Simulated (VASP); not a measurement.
# SiRu (km) (Pm-3m) in VASP: single point with PBEsol

Aim: the single point of SiRu (km) with PBEsol.

Program: VASP 6.6.1. These are calculated values, not measurements. Logs are shortened: lines on timing, memory, paths and dates and some standing lists are left out, and cuts for length are marked.

## 1. The cell of the first run

Symmetry: Pm-3m, No. 221, cubic system. Conventional cell: a = 2.910 Å, b = 2.910 Å, c = 2.910 Å, α = 90.00°, β = 90.00°, γ = 90.00°. Within 3.3 Å of Si (site symmetry m-3m) lie 8 Ru at 2.52 Å and 6 Si at 2.91 Å. Ru (site symmetry m-3m) has 8 Si at 2.52 Å and 6 Ru at 2.91 Å within 3.3 Å.

## 2. Single point, PBEsol

INCAR

```
ALGO     = Normal         # electronic algorithm
EDIFF    = 1E-6           # SCF threshold, eV
ENCUT    = 500            # plane-wave cutoff, eV
GGA      = PS             # functional
GGA_COMPAT= False        
ISIF     = 2              # what is computed and relaxed
ISMEAR   = 0              # smearing method
LASPH    = True           # aspherical terms in the spheres
LCHARG   = False          # write CHGCAR
LREAL    = False          # projectors in reciprocal space
LWAVE    = False          # write WAVECAR
NBANDS   = 16             # bands
NELM     = 120            # most SCF steps
PREC     = Accurate       # precision mode
SIGMA    = 0.1            # smearing width, eV
```

KPOINTS

```
k-points
0
Gamma
  6 6 6
```

POSCAR

```
SiRu
1.0
    2.9097753886      0.0000000000      0.0000000000
    0.0000000000      2.9097753886      0.0000000000
    0.0000000000      0.0000000000      2.9097753886
Si Ru
1 1
Direct
    0.5000000000      0.5000000000      0.5000000000
    0.0000000000      0.0000000000      0.0000000000
```

Potentials or basis: VASP PAW PBE potentials, release 64 (Si, Ru_pv).

The run is started by

```console
$ cat potpaw_PBE.64/Si/POTCAR potpaw_PBE.64/Ru_pv/POTCAR > POTCAR
$ mpirun -np 1 vasp_std > vasp.out
```

OUTCAR:

```text
EDIFF = 1E-6
   ENCUT = 500
   GGA = PS
   ISIF = 2
   ISMEAR = 0
   LASPH = True
   LREAL = False
   NELM = 120
   PREC = Accurate

 ion  position               nearest neighbor table
   1  0.500  0.500  0.500-   2 2.52   2 2.52   2 2.52   2 2.52   2 2.52   2 2.52   2 2.52   2 2.52

   2  0.000  0.000  0.000-   1 2.52   1 2.52   1 2.52   1 2.52   1 2.52   1 2.52   1 2.52   1 2.52

  LATTYP: Found a simple cubic cell.
 ALAT       =     2.9097753886

  Lattice vectors:

 A1 = (   2.9097753886,   0.0000000000,   0.0000000000)
 A2 = (   0.0000000000,   2.9097753886,   0.0000000000)
 A3 = (   0.0000000000,   0.0000000000,   2.9097753886)

Analysis of symmetry for initial positions (statically):
=====================================================================
 Subroutine PRICEL returns:
 Original cell was already a primitive cell.

 Routine SETGRP: Setting up the symmetry group for a
 simple cubic supercell.

 Subroutine GETGRP returns: Found 48 space group operations
 (whereof 48 operations were pure point group operations)
 out of a pool of 48 trial point group operations.

The static configuration has the point symmetry O_h .

Analysis of symmetry for dynamics (positions and initial velocities):
=====================================================================
 Subroutine PRICEL returns:
 Original cell was already a primitive cell.

 Routine SETGRP: Setting up the symmetry group for a
 simple cubic supercell.

 Subroutine GETGRP returns: Found 48 space group operations
 (whereof 48 operations were pure point group operations)
 out of a pool of 48 trial point group operations.

The dynamic configuration has the point symmetry O_h .

 Subroutine INISYM returns: Found 48 space group operations
 (whereof 48 operations are pure point group operations),
 and found     1 'primitive' translations

----------------------------------------------------------------------------------------

                                     Primitive cell

  volume of cell :      24.6365

  direct lattice vectors                    reciprocal lattice vectors
     2.909775389  0.000000000  0.000000000     0.343669138  0.000000000  0.000000000
     0.000000000  2.909775389  0.000000000     0.000000000  0.343669138  0.000000000
     0.000000000  0.000000000  2.909775389     0.000000000  0.000000000  0.343669138

  length of vectors
     2.909775389  2.909775389  2.909775389     0.343669138  0.343669138  0.343669138

[... 75 lines left out ...]
   EDIFF  = 0.1E-05   stopping-criterion for ELM
   LREAL  =      F    real-space projection
   EDIFFG = 0.1E-04   stopping-criterion for IOM
   NSW    =      0    number of steps for IOM
   IBRION =     -1    ionic relax: 0-MD 1-quasi-New 2-CG
   NFREE  =      0    steps in history (QN), initial steepest desc. (CG)
   ISIF   =      2    stress and relaxation
   ISYM   =      2    0-nonsym 1-usesym 2-fastsym
   POTIM  = 0.5000    time-step for ionic-motion
   TEBEG  =    0.0;   TEEND  =   0.0 temperature during run
   PSTRESS=    0.0 pullay stress
   NELECT =      18.0000    total number of electrons
   NUPDOWN=      -1.0000    fix difference up-down
   EMIN   =  10.00;   EMAX   =-10.00  energy-range for DOS
   EFERMI =   0.00;   METHOD = LEGACY
   ISMEAR =     0;   SIGMA  =   0.10  broadening in eV -4-tet -1-fermi 0-gaus
   EFERMI_NEDOS =   21; number of points for ismear=-14 and -15
   IALGO  =     38    algorithm
   IMIX   =      4    mixing-type and parameters
     AMIX     =   0.40;   BMIX     =  1.00
     AMIX_MAG =   1.60;   BMIX_MAG =  1.00
  volume/ion in A,a.u.               =      12.32        83.13
  Fermi-wavevector in a.u.,A,eV,Ry     =   1.474482  2.786367 29.580396  2.174098
  Thomas-Fermi vector in A             =   2.589248
   LORBIT       =      0    0 simple, 1 ext, 2 COOP (PROOUT), +10 PAW based schemes
   GGA     = PS    functional components
   LHFCALC =     F    Hartree Fock is set to
   AEXX    =    0.0000 exact exchange contribution
   IVDW    =     0    specifies the selected vdW correction
   LEPSILON=     F    determine dielectric tensor
   LRPA    =     F    only Hartree local field effects (RPA)
 non-spin polarized calculation
 Gauss-broadening in eV      SIGMA  =   0.10
  energy-cutoff  :      500.00
  volume of cell :       24.64
 maximum number of plane-waves:       645
 NGX is ok and might be reduce to    24
   NGX = 11   NGY = 11   NGZ = 11

 number of electron      18.0000002 magnetization

 Free energy of the ion-electron system (eV)
  ---------------------------------------------------
  ext. energy  EPLUGINS =         0.00000000
  ---------------------------------------------------
  free energy    TOTEN  =       -17.35976740 eV

  energy without entropy =      -17.35672234  energy(sigma->0) =      -17.35824487

 E-fermi :  13.9254     XC(G=0): -13.3893

 val. band max:       13.8963833619   @ k =   0.5000   0.3333   0.3333
 cond. band min:      14.0900270806   @ k =   0.5000   0.5000   0.0000
 fundamental gap:      0.1936437187
 Fermi energy:        13.9254195291

 k-point     1 :       0.0000    0.0000    0.0000
  band No.  band energies     occupation
      1     -29.4200      2.00000
      2     -29.4200      2.00000
      3     -29.4200      2.00000
      4       0.1908      2.00000
      5       8.1980      2.00000
      6       8.1980      2.00000
[... 357 lines left out ...]
      3     -29.6349      2.00000
      4       6.2662      2.00000
      5       6.2662      2.00000
      6       6.2662      2.00000
[... 8 lines left out ...]
     15      19.9774      0.00000
     16      24.2375      0.00000

------------------------ aborting loop because EDIFF is reached ----------------------------------------

  FORCE on cell =-STRESS in cart. coord.  units (eV):
  Direction    XX          YY          ZZ          XY          YZ          ZX
  --------------------------------------------------------------------------------------
  -------------------------------------------------------------------------------------
  Total        0.1290137      0.1290137      0.1290137      0.0000000     -0.0000000      0.0000000
  in kB        8.3901177      8.3901177      8.3901177      0.0000000     -0.0000000      0.0000000
  external PRESSURE =       8.3901177 kB  Pullay stress =       0.0000000 kB

 VOLUME and BASIS-vectors are now :
 -----------------------------------------------------------------------------
  energy-cutoff  :      500.00
  volume of cell :       24.64
      direct lattice vectors                 reciprocal lattice vectors
     2.909775389  0.000000000  0.000000000     0.343669138  0.000000000  0.000000000
     0.000000000  2.909775389  0.000000000     0.000000000  0.343669138  0.000000000
     0.000000000  0.000000000  2.909775389     0.000000000  0.000000000  0.343669138

 POSITION                                       TOTAL-FORCE (eV/Angst)
 -----------------------------------------------------------------------------------
      1.45489      1.45489      1.45489         0.000000      0.000000      0.000000
      0.00000      0.00000      0.00000         0.000000      0.000000      0.000000
 -----------------------------------------------------------------------------------
    total drift:                                0.000000      0.000000      0.000000

  FREE ENERGIE OF THE ION-ELECTRON SYSTEM (eV)
  ---------------------------------------------------
  free  energy   TOTEN  =       -17.3597673983 eV

  energy  without entropy=      -17.3567223449  energy(sigma->0) =      -17.35824487
```

stdout:

```text
POSCAR found type information on POSCAR SiRu
 POSCAR found :  2 types and       2 ions
 scaLAPACK will be used
 -----------------------------------------------------------------------------
|                                                                             |
|                                                                             |
|     You enforced a specific xc type in the INCAR file but a different       |
|     I HOPE YOU KNOW WHAT YOU ARE DOING!                                     |
|                                                                             |
 -----------------------------------------------------------------------------

 LDA part: xc-table for (Slater+PW92), standard interpolation
 POSCAR, INCAR and KPOINTS ok, starting setup
 FFT: planning ... GRIDC
 FFT: planning ... GRID_SOFT
 FFT: planning ... GRID
 WAVECAR not read
 entering main loop
```

It took 8.8 s on 1 thread of AMD EPYC 7R13 (Zen 3), shared host; peak memory 0.11 GiB.

Results:

```yaml
Free_energy: -17.3598 eV
Pressure: 0.8 GPa
Band_gap_on_the_k_mesh: zero (band 9 reaches 14.20 eV, above the bottom of band 10 at 13.90 eV)
```

Caveat: the PAW data sets were made with another functional, which shifts forces and pressure a little.
